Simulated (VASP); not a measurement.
Here is a VASP 6.6.1 calculation.

INCAR

```
ALGO = Normal ; EDIFF = 1E-7
ENCUT = 520 ; GGA = PE
ISIF = 2 ; ISMEAR = 0
LASPH = True ; LCHARG = True
LELF = True ; LREAL = False
LVHAR = True ; LWAVE = False
NBANDS = 72 ; NELM = 80
PREC = Accurate ; SIGMA = 0.1
```

KPOINTS

```
k-points
0
Gamma
  4 4 2
```

POSCAR

```
SnGe5Se6
1.0
    4.0420294917      0.0000000000      0.0000000000
    0.0000000000      5.7348428535      0.0000000000
    0.0000000000      0.0000000000     12.1688253324
Sn Ge Se
1 5 6
Direct
    0.0000000000      0.0000000000      0.0000000000
    0.0000000000      0.0000000000      0.6619691336
    0.5000000000      0.5000000000      0.8289001431
    0.5000000000      0.5000000000      0.1710998569
    0.0000000000      0.0000000000      0.3380308664
    0.5000000000      0.5000000000      0.5000000000
    0.0000000000      0.5000000000      0.0000000000
    0.5000000000      0.0000000000      0.1779783523
    0.0000000000      0.5000000000      0.3348064384
    0.5000000000      0.0000000000      0.5000000000
    0.0000000000      0.5000000000      0.6651935616
    0.5000000000      0.0000000000      0.8220216477
```

Potentials or basis: VASP PAW PBE potentials, release 64 (Sn_d, Ge_d, Se).

The run is started by

```bash
$ cat potpaw_PBE.64/Sn_d/POTCAR potpaw_PBE.64/Ge_d/POTCAR potpaw_PBE.64/Se/POTCAR > POTCAR
$ mpirun -np 1 vasp_std > vasp.out
```

Problem. Predict the largest force.

Solution. 0.014 eV/Å.

Problem. Estimate the band gap on the k mesh.

Solution. Zero (bands 60 and 61 overlap by 0.03 eV).

Problem. Estimate the pressure.

Solution. 0.0 GPa.

Stress tensor (GPa, compression positive):
```
-0.05  0.00  0.00
 0.00  0.04  0.00
 0.00  0.00 -0.06
```

Caveat: the k points lie up to 0.39 Å⁻¹ apart; spin-orbit coupling is left out, which moves the levels of the heavy elements.

Timing: the PBE single point behind this (12 atoms in its input) took 15 min of wall time on one MPI rank of Intel Xeon 8481C. The host was shared with other jobs, which can slow a run.
